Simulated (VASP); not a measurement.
# Na2Te2H (P4/mmm) in VASP: relaxation of cell and atoms with PBE

Aim: the relaxation of cell and atoms of Na2Te2H with PBE.

All numbers are computed with VASP 6.6.1; they aren't measurements. Logs are shortened: lines on timing, memory, paths and dates and some standing lists are left out, and cuts for length are marked.

**1. The cell of the first run**

It takes space group P4/mmm (No. 123, tetragonal). The conventional cell has a = 6.078 Å, b = 6.078 Å, c = 3.902 Å, α = 90.00°, β = 90.00°, γ = 90.00°. Within 4.0 Å of Na (site symmetry mmm) lie 6 Te at 3.04 to 3.61 Å and 4 H at 3.61 Å and 2 Na at 3.90 Å. Within 4.8 Å of Te (site symmetry 4/mmm) lie 8 Na at 3.61 Å and 10 Te at 3.90 to 4.72 Å and 4 H at 4.30 Å. Within 2.6 Å of Te (site symmetry 4/mmm) lie 2 H at 1.95 Å. Within 2.6 Å of H (site symmetry 4/mmm) lie 2 Te at 1.95 Å.

The cell was generated, and may not be a known phase.

**2. Relaxation of cell and atoms, PBE**

File INCAR:

```
SYSTEM = Na2Te2H
PREC = Accurate ; ENCUT = 500
EDIFF = 1E-7 ; ISMEAR = 0
SIGMA = 0.2 ; LREAL = .FALSE.
LASPH = .TRUE. ; NELM = 120
ALGO = Normal ; ISIF = 3
LWAVE = .FALSE. ; LCHARG = .FALSE.
GGA = PE ; IBRION = 2
NSW = 36 ; EDIFFG = -0.08
GGA_COMPAT = .FALSE. ; NELMIN = 4
```

File KPOINTS:

```
Automatic mesh
0
G
  3 3 4
  0 0 0
```

File POSCAR:

```
Na2Te2H
1.0
    6.0784205100      0.0000000000      0.0000000000
    0.0000000000      6.0784205100      0.0000000000
    0.0000000000      0.0000000000      3.9015939900
Na Te H
2 2 1
Direct
    0.0000000000      0.5000000000      0.0000000000
    0.5000000000      0.0000000000      0.0000000000
    0.5000000000      0.5000000000      0.5000000000
    0.0000000000      0.0000000000      0.0000000000
    0.0000000000      0.0000000000      0.5000000000
```

Potentials or basis: VASP PAW PBE potentials, release 64 (Na_pv, Te, H).

Run with:

```sh
> cat potpaw_PBE.64/Na_pv/POTCAR potpaw_PBE.64/Te/POTCAR potpaw_PBE.64/H/POTCAR > POTCAR
> mpirun -np 1 vasp_std > vasp.out
```

OUTCAR:

```text
SYSTEM = Na2Te2H
   PREC = Accurate
   ENCUT = 500
   EDIFF = 1E-7
   ISMEAR = 0
   LREAL = .FALSE.
   LASPH = .TRUE.
   NELM = 120
   ISIF = 3
   GGA = PE
   IBRION = 2
   NSW = 36
   EDIFFG = -0.08
   NELMIN = 4

 ion  position               nearest neighbor table
   1  0.000  0.500  0.000-   4 3.04   4 3.04
   2  0.500  0.000  0.000-   4 3.04   4 3.04
   3  0.500  0.500  0.500-
   4  0.000  0.000  0.000-   5 1.95   5 1.95   1 3.04   2 3.04   1 3.04   2 3.04
   5  0.000  0.000  0.500-   4 1.95   4 1.95

  LATTYP: Found a simple tetragonal cell.
 ALAT       =     6.0784205100
 C/A-ratio  =     0.6418762874

  Lattice vectors:

 A1 = (   6.0784205100,   0.0000000000,   0.0000000000)
 A2 = (   0.0000000000,   6.0784205100,   0.0000000000)
 A3 = (   0.0000000000,   0.0000000000,   3.9015939900)

Analysis of symmetry for initial positions (statically):
=====================================================================
 Subroutine PRICEL returns:
 Original cell was already a primitive cell.

 Routine SETGRP: Setting up the symmetry group for a
 simple tetragonal supercell.

 Subroutine GETGRP returns: Found 16 space group operations
 (whereof 16 operations were pure point group operations)
 out of a pool of 16 trial point group operations.

The static configuration has the point symmetry D_4h.

Analysis of symmetry for dynamics (positions and initial velocities):
=====================================================================
 Subroutine PRICEL returns:
 Original cell was already a primitive cell.

 Routine SETGRP: Setting up the symmetry group for a
 simple tetragonal supercell.

 Subroutine GETGRP returns: Found 16 space group operations
 (whereof 16 operations were pure point group operations)
 out of a pool of 16 trial point group operations.

The dynamic configuration has the point symmetry D_4h.

 Subroutine INISYM returns: Found 16 space group operations
 (whereof 16 operations are pure point group operations),
 and found     1 'primitive' translations

----------------------------------------------------------------------------------------

                                     Primitive cell

  volume of cell :     144.1530

  direct lattice vectors                    reciprocal lattice vectors
     6.078420510  0.000000000  0.000000000     0.164516423  0.000000000  0.000000000
     0.000000000  6.078420510  0.000000000     0.000000000  0.164516423  0.000000000
     0.000000000  0.000000000  3.901593990     0.000000000  0.000000000  0.256305500

  length of vectors
     6.078420510  6.078420510  3.901593990     0.164516423  0.164516423  0.256305500

  position of ions in fractional coordinates (direct lattice)
     0.000000000  0.500000000  0.000000000
     0.500000000  0.000000000  0.000000000
     0.500000000  0.500000000  0.500000000
     0.000000000  0.000000000  0.000000000
     0.000000000  0.000000000  0.500000000

  ion indices of the primitive-cell ions
   primitive index   ion index
                 1           1
                 2           2
                 3           3
                 4           4
                 5           5

----------------------------------------------------------------------------------------

 KPOINTS: Automatic mesh

Automatic generation of k-mesh.
 Grid dimensions read from file:
 generate k-points for:    3    3    4

 Generating k-lattice:

  Cartesian coordinates                     Fractional coordinates (reciprocal lattice)
     0.054838808  0.000000000  0.000000000     0.333333333  0.000000000  0.000000000
     0.000000000  0.054838808  0.000000000     0.000000000  0.333333333  0.000000000
     0.000000000  0.000000000  0.064076375     0.000000000  0.000000000  0.250000000

  Length of vectors
     0.054838808  0.054838808  0.064076375

  Shift w.r.t. Gamma in fractional coordinates (k-lattice)
     0.000000000  0.000000000  0.000000000

 Subroutine IBZKPT returns following result:
 ===========================================

 Found      9 irreducible k-points:

 Following reciprocal coordinates:
            Coordinates               Weight
  0.000000  0.000000  0.000000      1.000000
  0.333333  0.000000  0.000000      4.000000
  0.333333  0.333333  0.000000      4.000000
  0.000000  0.000000  0.250000      2.000000
  0.333333  0.000000  0.250000      8.000000
  0.333333  0.333333  0.250000      8.000000
  0.000000  0.000000  0.500000      1.000000
  0.333333  0.000000  0.500000      4.000000
  0.333333  0.333333  0.500000      4.000000
   k-points           NKPTS =      9   k-points in BZ     NKDIM =      9   number of bands    NBANDS=     17
   number of dos      NEDOS =    301   number of ions     NIONS =      5
   total plane-waves  NPLWV =  64512
   dimension x,y,z NGX =    48 NGY =   48 NGZ =   28
   dimension x,y,z NGXF=    96 NGYF=   96 NGZF=   56
   ions per type =               2   2   1
   NGX,Y,Z   is equivalent  to a cutoff of  13.13, 13.13, 11.93 a.u.
   NGXF,Y,Z  is equivalent  to a cutoff of  26.26, 26.26, 23.86 a.u.
 SYSTEM =  Na2Te2H
   PREC   = accura    normal or accurate (medium, high low for compatibility)
   ISTART =      0    job   : 0-new  1-cont  2-samecut
   ICHARG =      2    charge: 1-file 2-atom 10-const
   ISPIN  =      1    spin polarized calculation?
   LNONCOLLINEAR =      F non collinear calculations
   LSORBIT =      F    spin-orbit coupling
   LASPH  =      T    aspherical Exc in radial PAW
   ENCUT  =  500.0 eV  36.75 Ry    6.06 a.u.  11.08 11.08  7.11*2*pi/ulx,y,z
   NELM   =    120;   NELMIN=  4; NELMDL= -5     # of ELM steps
   EDIFF  = 0.1E-06   stopping-criterion for ELM
   LREAL  =      F    real-space projection
   EDIFFG = -.8E-01   stopping-criterion for IOM
   NSW    =     36    number of steps for IOM
   IBRION =      2    ionic relax: 0-MD 1-quasi-New 2-CG
   NFREE  =      1    steps in history (QN), initial steepest desc. (CG)
   ISIF   =      3    stress and relaxation
   ISYM   =      2    0-nonsym 1-usesym 2-fastsym
   POTIM  = 0.5000    time-step for ionic-motion
   TEBEG  =    0.0;   TEEND  =   0.0 temperature during run
   PSTRESS=    0.0 pullay stress
   NELECT =      27.0000    total number of electrons
   NUPDOWN=      -1.0000    fix difference up-down
   EMIN   =  10.00;   EMAX   =-10.00  energy-range for DOS
   EFERMI =   0.00;   METHOD = LEGACY
   ISMEAR =     0;   SIGMA  =   0.20  broadening in eV -4-tet -1-fermi 0-gaus
   EFERMI_NEDOS =   21; number of points for ismear=-14 and -15
   IALGO  =     38    algorithm
   IMIX   =      4    mixing-type and parameters
     AMIX     =   0.40;   BMIX     =  1.00
     AMIX_MAG =   1.60;   BMIX_MAG =  1.00
  volume/ion in A,a.u.               =      28.83       194.56
  Fermi-wavevector in a.u.,A,eV,Ry     =   0.936673  1.770056 11.937170  0.877357
  Thomas-Fermi vector in A             =   2.063707
   LORBIT       =      0    0 simple, 1 ext, 2 COOP (PROOUT), +10 PAW based schemes
   GGA     = PE    functional components
   LHFCALC =     F    Hartree Fock is set to
   AEXX    =    0.0000 exact exchange contribution
   IVDW    =     0    specifies the selected vdW correction
   LEPSILON=     F    determine dielectric tensor
   LRPA    =     F    only Hartree local field effects (RPA)
 conjugate gradient relaxation of ions
 non-spin polarized calculation
 Gauss-broadening in eV      SIGMA  =   0.20
  energy-cutoff  :      500.00
  volume of cell :      144.15
 maximum number of plane-waves:      3686
 NGX is ok and might be reduce to    48

--------------------------------------- Ionic step        1  -------------------------------------------

 number of electron      26.9999993 magnetization

 Free energy of the ion-electron system (eV)
  ---------------------------------------------------
  ext. energy  EPLUGINS =         0.00000000
  ---------------------------------------------------
  free energy    TOTEN  =       -13.54239211 eV

  energy without entropy =      -13.40806108  energy(sigma->0) =      -13.47522659

------------------------ aborting loop because EDIFF is reached ----------------------------------------

  FORCE on cell =-STRESS in cart. coord.  units (eV):
  Direction    XX          YY          ZZ          XY          YZ          ZX
  --------------------------------------------------------------------------------------
  -------------------------------------------------------------------------------------
  Total       -0.1506050     -0.1506050     -1.5539687      0.0000000      0.0000000      0.0000000
  in kB       -1.6738886     -1.6738886    -17.2714696      0.0000000      0.0000000      0.0000000
  external PRESSURE =      -6.8730823 kB  Pullay stress =       0.0000000 kB

 VOLUME and BASIS-vectors are now :
 -----------------------------------------------------------------------------
  energy-cutoff  :      500.00
  volume of cell :      144.15
      direct lattice vectors                 reciprocal lattice vectors
     6.078420510  0.000000000  0.000000000     0.164516423  0.000000000  0.000000000
     0.000000000  6.078420510  0.000000000     0.000000000  0.164516423  0.000000000
     0.000000000  0.000000000  3.901593990     0.000000000  0.000000000  0.256305500

 POSITION                                       TOTAL-FORCE (eV/Angst)
 -----------------------------------------------------------------------------------
      0.00000      3.03921      0.00000         0.000000      0.000000      0.000000
      3.03921      0.00000      0.00000         0.000000      0.000000      0.000000
      3.03921      3.03921      1.95080         0.000000      0.000000      0.000000
      0.00000      0.00000      0.00000         0.000000      0.000000      0.000000
      0.00000      0.00000      1.95080         0.000000      0.000000      0.000000
 -----------------------------------------------------------------------------------
    total drift:                                0.000000      0.000000      0.000000

  FREE ENERGIE OF THE ION-ELECTRON SYSTEM (eV)
  ---------------------------------------------------
  free  energy   TOTEN  =       -13.5423921056 eV
[... 26 lines left out ...]
 POSITION                                       TOTAL-FORCE (eV/Angst)
 -----------------------------------------------------------------------------------
      0.00000      3.03479     -0.00000        -0.000000      0.000000      0.000000
      3.03479      0.00000      0.00000         0.000000      0.000000      0.000000
      3.03479      3.03479      1.92155        -0.000000      0.000000      0.000000
      0.00000      0.00000      0.00000         0.000000      0.000000      0.000000
     -0.00000      0.00000      1.92155         0.000000      0.000000      0.000000
 -----------------------------------------------------------------------------------
    total drift:                                0.000000      0.000000      0.000000

  FREE ENERGIE OF THE ION-ELECTRON SYSTEM (eV)
  ---------------------------------------------------
  free  energy   TOTEN  =       -13.5609941811 eV

  energy  without entropy=      -13.4313176576  energy(sigma->0) =      -13.49615592

--------------------------------------- Ionic step        3  -------------------------------------------

 number of electron      26.9999970 magnetization

 Free energy of the ion-electron system (eV)
  ---------------------------------------------------
  ext. energy  EPLUGINS =         0.00000000
  ---------------------------------------------------
  free energy    TOTEN  =       -13.56850955 eV

  energy without entropy =      -13.44513260  energy(sigma->0) =      -13.50682108

 E-fermi :   1.7411     XC(G=0):  -7.8343

 val. band max:        1.6889885057   @ k =   0.3333   0.3333   0.2500
 cond. band min:       1.7613951618   @ k =   0.3333   0.0000   0.0000
 fundamental gap:      0.0724066560
 Fermi energy:         1.7411398502

 k-point     1 :       0.0000    0.0000    0.0000
  band No.  band energies     occupation
      1     -21.6351      2.00000
      2     -21.6344      2.00000
      3     -21.6061      2.00000
      4     -21.6061      2.00000
      5     -21.5888      2.00000
      6     -21.5888      2.00000
[... 9 lines left out ...]
     16       4.2458      0.00000
     17       4.2468      0.00000

 k-point     2 :       0.3333    0.0000    0.0000
  band No.  band energies     occupation
      1     -21.6349      2.00000
      2     -21.6346      2.00000
      3     -21.6061      2.00000
      4     -21.6058      2.00000
      5     -21.5891      2.00000
      6     -21.5890      2.00000
[... 9 lines left out ...]
     16       5.3433      0.00000
     17       5.7992      0.00000
[... 151 lines left out ...]
 VOLUME and BASIS-vectors are now :
 -----------------------------------------------------------------------------
  energy-cutoff  :      500.00
  volume of cell :      139.05
      direct lattice vectors                 reciprocal lattice vectors
     6.060849804  0.000000000  0.000000000     0.164993364  0.000000000  0.000000000
     0.000000000  6.060849804 -0.000000000     0.000000000  0.164993364  0.000000000
    -0.000000000  0.000000000  3.785223389     0.000000000  0.000000000  0.264185201

 POSITION                                       TOTAL-FORCE (eV/Angst)
 -----------------------------------------------------------------------------------
      0.00000      3.03042     -0.00000        -0.000000      0.000000      0.000000
      3.03042      0.00000      0.00000         0.000000      0.000000      0.000000
      3.03042      3.03042      1.89261        -0.000000      0.000000      0.000000
      0.00000      0.00000      0.00000         0.000000      0.000000      0.000000
     -0.00000      0.00000      1.89261         0.000000      0.000000      0.000000
 -----------------------------------------------------------------------------------
    total drift:                                0.000000      0.000000      0.000000

  FREE ENERGIE OF THE ION-ELECTRON SYSTEM (eV)
  ---------------------------------------------------
  free  energy   TOTEN  =       -13.5685095481 eV

  energy  without entropy=      -13.4451326026  energy(sigma->0) =      -13.50682108

 reached required accuracy - stopping structural energy minimisation
```

Run time: 59 s. Hardware: 1 thread of Intel Xeon (Emerald Rapids), shared host; peak memory 0.26 GiB.

Results:

```
Free energy                           : -13.5685 eV
Relaxed volume                        : 27.81 Å³/atom
Relaxed cell                          : a = 6.061 Å, b = 6.061 Å, c = 3.785 Å, α = 90.00°, β = 90.00°, γ = 90.00°
Space group after relaxing (to 0.1 Å) : P4/mmm (No. 123)
Energy gained by relaxing             : 5.2 meV/atom
Ionic steps                           : 3
Pressure after relaxing               : 0.1 GPa
Band gap on the k mesh                : zero (an odd number of electrons rules out a gap without spin polarisation)
```

Stress tensor (GPa, compression positive):
```
 0.18  0.00  0.00
 0.00  0.18  0.00
 0.00  0.00 -0.16
```

Step by step:
```tsv
step	energy change (eV)	largest force (eV/Å)	pressure (GPa)	volume (Å³)
1	0.0000	0.0000	-0.69	144.15
2	-0.0186	0.0000	-0.33	141.58
3	-0.0261	0.0000	0.07	139.05
```

Final structure:
```
Na Te H
1.0
     6.06085    0.00000    0.00000
     0.00000    6.06085    0.00000
     0.00000    0.00000    3.78522
Na Te H
2 2 1
Direct
  0.00000 0.50000 0.00000
  0.50000 0.00000 0.00000
  0.50000 0.50000 0.50000
  0.00000 0.00000 0.00000
  0.00000 0.00000 0.50000
```

Caveat: the k points lie up to 0.41 Å⁻¹ apart in the final cell, too coarse for converged energies and pressures of a metal; spin-orbit coupling is left out, which moves the levels of the heavy elements; an odd number of electrons without spin polarisation forces a metal; a magnetic or distorted state may lie lower.

The gap in the log of VASP goes by the Fermi energy; the results here count the filled bands.